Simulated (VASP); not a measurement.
# MnO (P6_3mc) in VASP: settings compared, part 2 of 2

VASP 6.6.1.

### 4 Single point, PBE

Contents of INCAR:

```
SYSTEM = MnO
ALGO = Normal ; EDIFF = 1E-6
ENCUT = 520 ; GGA = PE
ISIF = 2 ; ISMEAR = -1
LASPH = .True. ; LCHARG = .False.
LREAL = .False. ; LWAVE = .False.
NBANDS = 27 ; NELM = 60
PREC = Accurate ; SIGMA = 0.05
```

Contents of KPOINTS:

```
k-points
0
Gamma
  9 9 5
  0 0 0
```

Contents of POSCAR:

```
MnO
1.0
    3.3717000000      0.0000000000      0.0000000000
   -1.6858500000      2.9199778539      0.0000000000
    0.0000000000      0.0000000000      5.3855000000
Mn O
2 2
Direct
    0.6666666667      0.3333333333      0.5109600000
    0.3333333333      0.6666666667      0.0109600000
    0.6666666667      0.3333333333      0.8754700000
    0.3333333333      0.6666666667      0.3754700000
```

Potentials or basis: VASP PAW PBE potentials, release 64 (Mn_pv, O).

Launch:

```sh
> cat potpaw_PBE.64/Mn_pv/POTCAR potpaw_PBE.64/O/POTCAR > POTCAR
> mpirun -np 1 vasp_std > vasp.out
```

OUTCAR:

```text
SYSTEM = MnO
   EDIFF = 1E-6
   ENCUT = 520
   GGA = PE
   ISIF = 2
   ISMEAR = -1
   LASPH = .True.
   LREAL = .False.
   NELM = 60
   PREC = Accurate

 ion  position               nearest neighbor table
   1  0.667  0.333  0.511-   3 1.96   4 2.08   4 2.08   4 2.08
   2  0.333  0.667  0.011-   4 1.96   3 2.08   3 2.08   3 2.08
   3  0.667  0.333  0.875-   1 1.96   2 2.08   2 2.08   2 2.08
   4  0.333  0.667  0.375-   2 1.96   1 2.08   1 2.08   1 2.08

  LATTYP: Found a hexagonal cell.
 ALAT       =     3.3717000000
 C/A-ratio  =     1.5972654744

[... 919 lines left out ...]
  --------------------------------------------------------------------------------------
  -------------------------------------------------------------------------------------
  Total      -10.3267876    -10.3267876     -7.8119527      0.0000000     -0.0000000      0.0000000
  in kB     -312.0479344   -312.0479344   -236.0563412      0.0000000     -0.0000000      0.0000000
  external PRESSURE =    -286.7174034 kB  Pullay stress =       0.0000000 kB

 VOLUME and BASIS-vectors are now :
 -----------------------------------------------------------------------------
  energy-cutoff  :      520.00
  volume of cell :       53.02
      direct lattice vectors                 reciprocal lattice vectors
     3.371700000  0.000000000  0.000000000     0.296586292  0.171234175  0.000000000
    -1.685850000  2.919977854  0.000000000     0.000000000  0.342468351  0.000000000
     0.000000000  0.000000000  5.385500000     0.000000000  0.000000000  0.185683781

 POSITION                                       TOTAL-FORCE (eV/Angst)
 -----------------------------------------------------------------------------------
      1.68585      0.97333      2.75178        -0.000000      0.000000     -0.333812
     -0.00000      1.94665      0.05903         0.000000     -0.000000     -0.333812
      1.68585      0.97333      4.71484         0.000000      0.000000      0.333812
     -0.00000      1.94665      2.02209        -0.000000      0.000000      0.333812
 -----------------------------------------------------------------------------------
    total drift:                               -0.000000     -0.000000      0.001582

  FREE ENERGIE OF THE ION-ELECTRON SYSTEM (eV)
  ---------------------------------------------------
  free  energy   TOTEN  =       -29.4507908303 eV

  energy  without entropy=      -29.3726065947  energy(sigma->0) =      -29.41169871
```

OSZICAR:

```text
N       E                     dE             d eps       ncg     rms          rms(c)
DAV:   1     0.451265896181E+03    0.45127E+03   -0.22286E+04  1952   0.169E+03
DAV:   2     0.688333621132E+01   -0.44438E+03   -0.42463E+03  2000   0.475E+02
DAV:   3    -0.353611718953E+02   -0.42245E+02   -0.40948E+02  2092   0.150E+02
DAV:   4    -0.364337325904E+02   -0.10726E+01   -0.10646E+01  2076   0.253E+01
DAV:   5    -0.364473966744E+02   -0.13664E-01   -0.13654E-01  2055   0.313E+00    0.232E+01
DAV:   6    -0.417773427631E+02   -0.53299E+01   -0.10161E+02  2191   0.878E+01    0.412E+01
DAV:   7    -0.292836365196E+02    0.12494E+02   -0.80691E+01  2122   0.749E+01    0.689E+00
DAV:   8    -0.295041665035E+02   -0.22053E+00   -0.47903E+00  2019   0.123E+01    0.289E+00
DAV:   9    -0.294545611781E+02    0.49605E-01   -0.38881E-01  2030   0.379E+00    0.115E+00
DAV:  10    -0.294518664899E+02    0.26947E-02   -0.22377E-02  2013   0.133E+00    0.703E-01
DAV:  11    -0.294515453053E+02    0.32118E-03   -0.82347E-03  2025   0.617E-01    0.237E-01
DAV:  12    -0.294509776670E+02    0.56764E-03   -0.30867E-03  2628   0.427E-01    0.124E-01
DAV:  13    -0.294507890504E+02    0.18862E-03   -0.54862E-04  2316   0.173E-01    0.253E-02
DAV:  14    -0.294507909126E+02   -0.18621E-05   -0.38386E-05  2034   0.390E-02    0.109E-02
DAV:  15    -0.294507908303E+02    0.82267E-07   -0.30482E-06  1778   0.153E-02
   1 F= -.29450791E+02 E0= -.29411699E+02  d E =-.781842E-01
```

Wall time 67 s (1 thread of AMD EPYC 9R14 (Zen 4), shared host); peak memory 0.16 GiB.

Results:

| Property | Result |
| --- | --- |
| Free energy | -29.4508 eV |
| Pressure | -28.7 GPa |
| Largest force | 0.334 eV/Å |
| Band gap on the k mesh | zero (bands 19 and 20 overlap by 0.38 eV) |

Forces in eV/Å, atoms in the order of the input:
```
Mn   0.000  0.000 -0.334
Mn   0.000  0.000 -0.334
O    0.000  0.000  0.334
O    0.000  0.000  0.334
```

Caveat: the stress differs along the axes, from -31 to -24 GPa; the run has no spin polarisation; semilocal functionals often make such compounds metallic where correlation or magnetic order opens a gap, which also shifts bond lengths. Spin polarisation is off, so any magnetic state and its effect on volume and gap are missing.

### 5 Overview

```csv
level,potentials or basis,spin,cell,gap on the mesh (eV),pressure (GPa),moment (μB),largest force (eV/Å)
LDA,"VASP PAW LDA potentials, release 64 (Mn_pv, O)","collinear, ferromagnetic start","a = 3.372, b = 3.372, c = 5.386 Å, angles 90.0, 90.0, 120.0°, 4 atoms",none,-5.3,9.78,0.56
LDA,"VASP PAW LDA potentials, release 64 (Mn_pv, O)","collinear, ferromagnetic start","a = 3.394, b = 3.394, c = 5.421 Å, angles 90.0, 90.0, 120.0°, 4 atoms",none,-6.9,9.87,0.51
PBE,"VASP PAW PBE potentials, release 64 (Mn_pv, O)",off,"a = 3.372, b = 3.372, c = 5.386 Å, angles 90.0, 90.0, 120.0°, 4 atoms",none,-28.7,-,0.33
```

Alike in all rows: task single point; k mesh 9 × 9 × 5; cutoff (eV) 520; smearing fermi-dirac 0.05 eV.

Caveats: semilocal functionals often make such compounds metallic where correlation or magnetic order opens a gap, which also shifts bond lengths; the run started ferromagnetic, and an antiferromagnetic order may lie lower in energy (at least some runs); the stress differs along the axes, from -7 to -1 GPa (at least some runs); the stress differs along the axes, from -9 to -3 GPa (at least some runs); the stress differs along the axes, from -31 to -24 GPa (at least some runs).

Absolute energies hang on the potentials; compare differences alone.
